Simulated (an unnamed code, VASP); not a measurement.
## ZnSe: VASP beside the unnamed code

POSCAR

```
ZnSe
1.0
    4.1513888435      0.0000000000      0.0000000000
   -2.0756944217      3.5952081994      0.0000000000
    0.0000000000      0.0000000000      6.4013572999
Zn Se
2 2
Direct
    0.3333333333      0.6666666667      0.2500000000
    0.6666666667      0.3333333333      0.7500000000
    0.6666666667      0.3333333333      0.2500000000
    0.3333333333      0.6666666667      0.7500000000
```

The input INCAR.step1:

```
SYSTEM = ZnSe
PREC     = Accurate       ! precision mode
ENCUT    = 520            ! plane-wave cutoff, eV
ISMEAR   = 0              ! smearing method
SIGMA    = 0.01           ! smearing width, eV
LREAL    = .False.        ! projectors in reciprocal space
LASPH    = .True.         ! aspherical terms in the spheres
NELM     = 60             ! most SCF steps
NBANDS   = 26             ! bands
GGA      = PE             ! functional
ALGO     = Normal         ! electronic algorithm
EDIFF    = 1E-4           ! SCF threshold, eV
LWAVE    = .True.         ! write WAVECAR
LCHARG   = .False.        ! write CHGCAR
```

The input INCAR.step2:

```
SYSTEM = ZnSe
PREC     = Accurate       ! precision mode
ENCUT    = 520            ! plane-wave cutoff, eV
EDIFF    = 1E-6           ! SCF threshold, eV
ISMEAR   = 0              ! smearing method
SIGMA    = 0.01           ! smearing width, eV
LREAL    = .False.        ! projectors in reciprocal space
LASPH    = .True.         ! aspherical terms in the spheres
NELM     = 60             ! most SCF steps
ALGO     = Normal         ! electronic algorithm
ISIF     = 2              ! what is computed and relaxed
LWAVE    = .False.        ! write WAVECAR
LCHARG   = .False.        ! write CHGCAR
METAGGA  = R2SCAN         ! meta-GGA
LMIXTAU  = .True.       
NBANDS   = 26             ! bands
ISTART   = 1
```

Contents of KPOINTS:

```
regular mesh
0
Gamma
  12 12 4
  0 0 0
```

Input for the unnamed code:

```yaml
crystal:
  lattice:
    - [4.1513888435, 0.0, 0.0]
    - [-2.0756944217, 3.5952081994, 0.0]
    - [0.0, 0.0, 6.4013572999]
  atoms:
    - { symbol: Zn, position: [0.3333333333, 0.6666666667, 0.25] }
    - { symbol: Zn, position: [0.6666666667, 0.3333333333, 0.75] }
    - { symbol: Se, position: [0.6666666667, 0.3333333333, 0.25] }
    - { symbol: Se, position: [0.3333333333, 0.6666666667, 0.75] }
kpoints:
  mp_grid: { grid: [12, 12, 4] }
  band_path:
    path:
      - [0.0, 0.0, 0.0]
      - [0.5, 0.0, 0.0]
      - [0.3333333333, 0.3333333333, 0.0]
      - [0.0, 0.0, 0.5]
      - [0.5, 0.0, 0.5]
      - [0.3333333333, 0.3333333333, 0.5]
    npoints: 1
hamiltonian:
  xc: r2scan
scf:
  occupations: { method: fixed }
  n_extra_bands: 5
output:
  forces: true
  stress: true
  eigenvalues: true
```

Change from the starting cell: uniaxial_z strain +3.7%.

Alike in both runs: task single point; functional r2SCAN; k mesh 12 × 12 × 4; no spin polarisation.

```csv
,VASP,unnamed code
version,VASP 6.6.1,unnamed code
potentials or method,"VASP PAW PBE potentials, release 64 (Zn, Se)","plane waves, PAW"
plane-wave cutoff (eV),520,500
occupations,"gaussian, width 0.01 eV",fixed
valence electrons in the cell,36,56
```

The unnamed code gave:

| Item | Value |
| --- | --- |
| gap on the k mesh at the Fermi level (eV) | 1.09 |
| pressure (GPa) | -1.0 |
| traceless stress, the component that is largest in VASP (GPa) | 0.08 |

Q: Which values does VASP return?

A: gap on the k mesh at the Fermi level (eV): 1.08; pressure (GPa): -0.9; traceless stress, the component that is largest in VASP (GPa): -0.03.

VASP's potentials were made for PBE, not for r2SCAN. VASP's potentials hold 36 valence electrons a cell and the unnamed code's 56, so a difference there can come from the potentials and not from the codes.
